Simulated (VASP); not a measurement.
# Rh (I4/mmm) in VASP: notebook

Rh is run at these levels: PBEsol; tasks: single point.

Everything below comes from runs of VASP 6.6.1. Logs are shortened: lines on timing, memory, paths and dates and some standing lists are left out, and cuts for length are marked.

## (1) The cell of the first run

It takes space group I4/mmm (No. 139, tetragonal). The conventional cell has a = 2.756 Å, b = 2.756 Å, c = 3.803 Å, α = 90.00°, β = 90.00°, γ = 90.00°. Within 3.6 Å of Rh (site symmetry 4/mmm) lie 12 Rh at 2.72 to 2.76 Å.

## (2) Single point, PBEsol (strain +0.025 along x and y, +0.000 along z)

INCAR

```
PREC = Accurate
ENCUT = 520
EDIFF = 1E-6
ISMEAR = 0
SIGMA = 0.15
LREAL = False
LASPH = True
NELM = 80
ALGO = Fast
ISIF = 2
LWAVE = False
LCHARG = False
GGA = PS
NBANDS = 14
```

KPOINTS

```
regular mesh
0
Gamma
  22 22 22
```

POSCAR

```
Rh
1.0
    0.0000000000      1.9490887500      1.9015500000
    1.9490887500      0.0000000000      1.9015500000
    1.9490887500      1.9490887500      0.0000000000
Rh
1
Direct
    0.0000000000      0.0000000000      0.0000000000
```

Potentials or basis: VASP PAW PBE potentials, release 64 (Rh_pv).

Run with:

```console
cat potpaw_PBE.64/Rh_pv/POTCAR > POTCAR
mpirun -np 1 vasp_std > vasp.out
```

OUTCAR:

```text
PREC = Accurate
   ENCUT = 520
   EDIFF = 1E-6
   ISMEAR = 0
   LREAL = False
   LASPH = True
   NELM = 80
   ISIF = 2
   GGA = PS

 ion  position               nearest neighbor table
   1  0.000  0.000  0.000-

  LATTYP: Found a body centered tetragonal cell.
 ALAT       =     2.7564277445
 C/A-ratio  =     1.3797205487

  Lattice vectors:

 A1 = (   0.0000000000,  -1.9490887500,  -1.9015500000)
 A2 = (   0.0000000000,   1.9490887500,  -1.9015500000)
 A3 = (   1.9490887500,   0.0000000000,   1.9015500000)

Analysis of symmetry for initial positions (statically):
=====================================================================
 Subroutine PRICEL returns:
 Original cell was already a primitive cell.

 Routine SETGRP: Setting up the symmetry group for a
 body centered tetragonal supercell.

 Subroutine GETGRP returns: Found 16 space group operations
 (whereof 16 operations were pure point group operations)
 out of a pool of 16 trial point group operations.

The static configuration has the point symmetry D_4h.

Analysis of symmetry for dynamics (positions and initial velocities):
=====================================================================
 Subroutine PRICEL returns:
 Original cell was already a primitive cell.

 Routine SETGRP: Setting up the symmetry group for a
 body centered tetragonal supercell.

 Subroutine GETGRP returns: Found 16 space group operations
 (whereof 16 operations were pure point group operations)
 out of a pool of 16 trial point group operations.

The dynamic configuration has the point symmetry D_4h.

 Subroutine INISYM returns: Found 16 space group operations
 (whereof 16 operations are pure point group operations),
 and found     1 'primitive' translations

----------------------------------------------------------------------------------------

                                     Primitive cell

  volume of cell :      14.4478

  direct lattice vectors                    reciprocal lattice vectors
     0.000000000  1.949088750  1.901550000    -0.256530135  0.256530135  0.262943388
     1.949088750  0.000000000  1.901550000     0.256530135 -0.256530135  0.262943388
     1.949088750  1.949088750  0.000000000     0.256530135  0.256530135 -0.262943388

  length of vectors
     2.723020264  2.723020264  2.756427745     0.448056521  0.448056521  0.448056521

  position of ions in fractional coordinates (direct lattice)
     0.000000000  0.000000000  0.000000000

  ion indices of the primitive-cell ions
   primitive index   ion index
                 1           1

----------------------------------------------------------------------------------------

 KPOINTS: regular mesh

Automatic generation of k-mesh.
 Grid dimensions read from file:
 generate k-points for:   22   22   22

 Generating k-lattice:

  Cartesian coordinates                     Fractional coordinates (reciprocal lattice)
    -0.011660461  0.011660461  0.011951972     0.045454545  0.000000000  0.000000000
     0.011660461 -0.011660461  0.011951972     0.000000000  0.045454545  0.000000000
     0.011660461  0.011660461 -0.011951972    -0.000000000 -0.000000000  0.045454545

  Length of vectors
     0.020366205  0.020366205  0.020366205

  Shift w.r.t. Gamma in fractional coordinates (k-lattice)
     0.000000000  0.000000000  0.000000000

 Subroutine IBZKPT returns following result:
 ===========================================

 Found    834 irreducible k-points:

 Following reciprocal coordinates:
            Coordinates               Weight
  0.000000  0.000000  0.000000      1.000000
  0.045455 -0.000000  0.000000      8.000000
  0.090909 -0.000000  0.000000      8.000000
  0.136364 -0.000000  0.000000      8.000000
  0.181818  0.000000  0.000000      8.000000
  0.227273  0.000000  0.000000      8.000000
[... 16 lines left out ...]
  0.500000  0.045455  0.000000      8.000000
 -0.454545  0.045455  0.000000      8.000000
 [... further k-points ...]
   k-points           NKPTS =    834   k-points in BZ     NKDIM =    834   number of bands    NBANDS=     14
   number of dos      NEDOS =    301   number of ions     NIONS =      1
   total plane-waves  NPLWV =   9600
   dimension x,y,z NGX =    20 NGY =   20 NGZ =   24
   dimension x,y,z NGXF=    40 NGYF=   40 NGZF=   48
   ions per type =               1
   NGX,Y,Z   is equivalent  to a cutoff of  12.21, 12.21, 14.47 a.u.
   NGXF,Y,Z  is equivalent  to a cutoff of  24.42, 24.42, 28.95 a.u.
 SYSTEM =  unknown system
   PREC   = accura    normal or accurate (medium, high low for compatibility)
   ISTART =      0    job   : 0-new  1-cont  2-samecut
   ICHARG =      2    charge: 1-file 2-atom 10-const
   ISPIN  =      1    spin polarized calculation?
   LNONCOLLINEAR =      F non collinear calculations
   LSORBIT =      F    spin-orbit coupling
   LASPH  =      T    aspherical Exc in radial PAW
   ENCUT  =  520.0 eV  38.22 Ry    6.18 a.u.   5.06  5.06  5.13*2*pi/ulx,y,z
   NELM   =     80;   NELMIN=  2; NELMDL= -5     # of ELM steps
   EDIFF  = 0.1E-05   stopping-criterion for ELM
   LREAL  =      F    real-space projection
   EDIFFG = 0.1E-04   stopping-criterion for IOM
   NSW    =      0    number of steps for IOM
   IBRION =     -1    ionic relax: 0-MD 1-quasi-New 2-CG
   NFREE  =      0    steps in history (QN), initial steepest desc. (CG)
   ISIF   =      2    stress and relaxation
   ISYM   =      2    0-nonsym 1-usesym 2-fastsym
   POTIM  = 0.5000    time-step for ionic-motion
   TEBEG  =    0.0;   TEEND  =   0.0 temperature during run
   PSTRESS=    0.0 pullay stress
   NELECT =      15.0000    total number of electrons
   NUPDOWN=      -1.0000    fix difference up-down
   EMIN   =  10.00;   EMAX   =-10.00  energy-range for DOS
   EFERMI =   0.00;   METHOD = LEGACY
   ISMEAR =     0;   SIGMA  =   0.15  broadening in eV -4-tet -1-fermi 0-gaus
   EFERMI_NEDOS =   21; number of points for ismear=-14 and -15
   IALGO  =     68    algorithm
   IMIX   =      4    mixing-type and parameters
     AMIX     =   0.40;   BMIX     =  1.00
     AMIX_MAG =   1.60;   BMIX_MAG =  1.00
  volume/ion in A,a.u.               =      14.45        97.50
  Fermi-wavevector in a.u.,A,eV,Ry     =   1.657696  3.132591 37.388218  2.747956
  Thomas-Fermi vector in A             =   2.745405
   LORBIT       =      0    0 simple, 1 ext, 2 COOP (PROOUT), +10 PAW based schemes
   GGA     = PS    functional components
   LHFCALC =     F    Hartree Fock is set to
   AEXX    =    0.0000 exact exchange contribution
   IVDW    =     0    specifies the selected vdW correction
   LEPSILON=     F    determine dielectric tensor
   LRPA    =     F    only Hartree local field effects (RPA)
 non-spin polarized calculation
 RMM-DIIS sequential band-by-band and
 Gauss-broadening in eV      SIGMA  =   0.15
  energy-cutoff  :      520.00
  volume of cell :       14.45
 maximum number of plane-waves:       399
   NGX = 11   NGY = 11   NGZ = 11

 number of electron      14.9999999 magnetization

 Free energy of the ion-electron system (eV)
  ---------------------------------------------------
  ext. energy  EPLUGINS =         0.00000000
  ---------------------------------------------------
  free energy    TOTEN  =        -8.08909988 eV

  energy without entropy =       -8.07284408  energy(sigma->0) =       -8.08097198

 E-fermi :  10.8602     XC(G=0): -13.9010

 val. band max:       10.8600891151   @ k =  -0.2727   0.1364   0.0909
 cond. band min:      10.8613219604   @ k =   0.3182   0.0455   0.1818
 fundamental gap:      0.0012328452
 Fermi energy:        10.8601534845

 k-point     1 :       0.0000    0.0000    0.0000
  band No.  band energies     occupation
      1     -35.3892      2.00000
      2     -35.3892      2.00000
      3     -35.3761      2.00000
      4       3.1771      2.00000
      5       7.9205      2.00000
      6       7.9205      2.00000
      7       8.1651      2.00000
      8       9.8007      2.00000
      9      10.0960      2.00000
     10      26.8352      0.00000
     11      31.3748      0.00000
     12      31.7596      0.00000
     13      31.7596      0.00000
     14      32.4778      0.00000

 k-point     2 :       0.0455   -0.0000    0.0000
  band No.  band energies     occupation
      1     -35.3997      2.00000
      2     -35.3912      2.00000
      3     -35.3800      2.00000
      4       3.2571      2.00000
      5       7.9066      2.00000
      6       7.9514      2.00000
      7       8.1748      2.00000
      8       9.7861      2.00000
      9      10.0764      2.00000
     10      26.9463      0.00000
     11      31.3582      0.00000
     12      31.4314      0.00000
     13      31.8712      0.00000
     14      32.4452      0.00000

 k-point     3 :       0.0909   -0.0000    0.0000
  band No.  band energies     occupation
      1     -35.4359      2.00000
      2     -35.3970      2.00000
      3     -35.3860      2.00000
      4       3.4908      2.00000
      5       7.8441      2.00000
      6       8.0355      2.00000
      7       8.2292      2.00000
      8       9.7528      2.00000
      9      10.0263      2.00000
     10      27.2527      0.00000
     11      30.3923      0.00000
     12      31.3781      0.00000
     13      32.1987      0.00000
     14      32.6938      0.00000
[... 324 lines left out ...]
 k-point    23 :       0.5000    0.0455    0.0000
  band No.  band energies     occupation
      1     -35.9993      2.00000
      2     -35.4900      2.00000
      3     -35.4641      2.00000
      4       5.1644      2.00000
      5       7.8652      2.00000
      6       8.0161      2.00000
      7      10.6054      1.98367
      8      11.4591      0.00000
      9      12.3063      0.00000
     10      18.9914      0.00000
     11      26.4097      0.00000
     12      31.2365      0.00000
     13      31.3740      0.00000
     14      31.6476      0.00000

 k-point    24 :      -0.4545    0.0455    0.0000
  band No.  band energies     occupation
      1     -35.9943      2.00000
      2     -35.4870      2.00000
      3     -35.4659      2.00000
      4       5.1716      2.00000
      5       7.8662      2.00000
      6       8.0265      2.00000
      7      10.6000      1.98582
      8      11.3659      0.00000
      9      12.2298      0.00000
     10      19.1526      0.00000
     11      26.4424      0.00000
     12      31.3706      0.00000
     13      31.5018      0.00000
     14      31.5049      0.00000

 [... further k-points ...]
[... 5 lines left out ...]
  --------------------------------------------------------------------------------------
  -------------------------------------------------------------------------------------
  Total       -1.6629810     -1.6629810     -1.1980587      0.0000000      0.0000000     -0.0000000
  in kB     -184.4152820   -184.4152820   -132.8579934      0.0000000      0.0000000     -0.0000000
  external PRESSURE =    -167.2295191 kB  Pullay stress =       0.0000000 kB

 VOLUME and BASIS-vectors are now :
 -----------------------------------------------------------------------------
  energy-cutoff  :      520.00
  volume of cell :       14.45
      direct lattice vectors                 reciprocal lattice vectors
     0.000000000  1.949088750  1.901550000    -0.256530135  0.256530135  0.262943388
     1.949088750  0.000000000  1.901550000     0.256530135 -0.256530135  0.262943388
     1.949088750  1.949088750  0.000000000     0.256530135  0.256530135 -0.262943388

 POSITION                                       TOTAL-FORCE (eV/Angst)
 -----------------------------------------------------------------------------------
      0.00000      0.00000      0.00000         0.000000      0.000000     -0.000000
 -----------------------------------------------------------------------------------
    total drift:                                0.000000     -0.000000      0.000000

  FREE ENERGIE OF THE ION-ELECTRON SYSTEM (eV)
  ---------------------------------------------------
  free  energy   TOTEN  =        -8.0890998775 eV

  energy  without entropy=       -8.0728440833  energy(sigma->0) =       -8.08097198
```

It took 3 min on 1 thread of Intel Xeon Platinum 8375C at 2.90GHz (Ice Lake), shared host; peak memory 0.26 GiB.

Results:

```yaml
Free_energy: -8.0891 eV
Pressure: -16.7 GPa
Band_gap_on_the_k_mesh: zero (an odd number of electrons rules out a gap without spin polarisation)
```

Levels at points of the mesh, in eV from the Fermi level:
| k point | band 5 | band 6 | band 7 | band 8 | band 9 | band 10 |
| --- | --- | --- | --- | --- | --- | --- |
| (0.00, 0.00, 0.00) | -2.94 | -2.94 | -2.70 | -1.06 | -0.76 | 15.98 |
| (0.50, 0.00, 0.00) | -3.05 | -2.79 | 0.47 | 0.60 | 0.72 | 8.10 |
| (0.50, 0.50, 0.00) | -5.55 | 0.50 | 0.92 | 0.92 | 3.47 | 12.07 |
| (0.50, 0.00, 0.50) | -5.53 | 0.51 | 0.80 | 1.01 | 2.96 | 11.39 |

Caveat: the cell differs from its parent crystal (strain +0.025 along x and y, +0.000 along z); the stress differs along the axes, from -18 to -13 GPa; the PAW data sets were made with another functional, which shifts forces and pressure a little.

(Part 1 of 2 ends here.)
